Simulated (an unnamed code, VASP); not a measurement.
# One calculation of AlP, two programs

```xyz
2
Lattice="-0.0137 2.7283 2.7283 2.7283 -0.0137 2.7283 2.7283 2.7283 -0.0137" Properties=species:S:1:pos:R:3 pbc="T T T"
Al    0.0021    0.0021    0.0021
P     4.0801    4.0801    4.0801
```

Change from the starting cell: equal xy, yz and zx engineering shears of -0.5 %, PAW files.

Alike in both runs: functional PBEsol; k mesh 8 × 8 × 8; no spin polarisation.

The unnamed code relaxed the structure, and its values are those at the end. VASP's run is a single point on that final structure, the one shown.

|  | VASP | unnamed code |
| --- | --- | --- |
| version | VASP 6.6.1 | unnamed code |
| potentials or method | VASP PAW PBE potentials, release 64 (Al, P) | PAW with the unnamed code's default frozen-core files, scalar-relativistic |
| plane-wave cutoff (eV) | 500 | 420 |
| occupations | gaussian, width 0.01 eV | fixed |
| valence electrons in the cell | 8 | 8 |

```tsv
	VASP	unnamed code	unnamed code less VASP
gap on the k mesh at the Fermi level (eV)	1.41	1.41	+0.003
pressure (GPa)	0.0	0.0	-0.03
```

VASP's potentials were made for PBE, not for PBEsol.

Run times:

- unnamed code: 3.4 s of wall time on 1 thread of an Intel Xeon 6975P-C (Granite Rapids), started by `dft run input.yaml --threads 1 --pin off --max-ram 3072MiB --backend cpu --events-out ev --progress --plain --runs-dir out`.

Each time is that of a single run on a host shared with other jobs, which can slow it. The unnamed code's time covers its whole relaxation, of 3 steps. The unnamed code was a development build. These times show the scale of the cost.
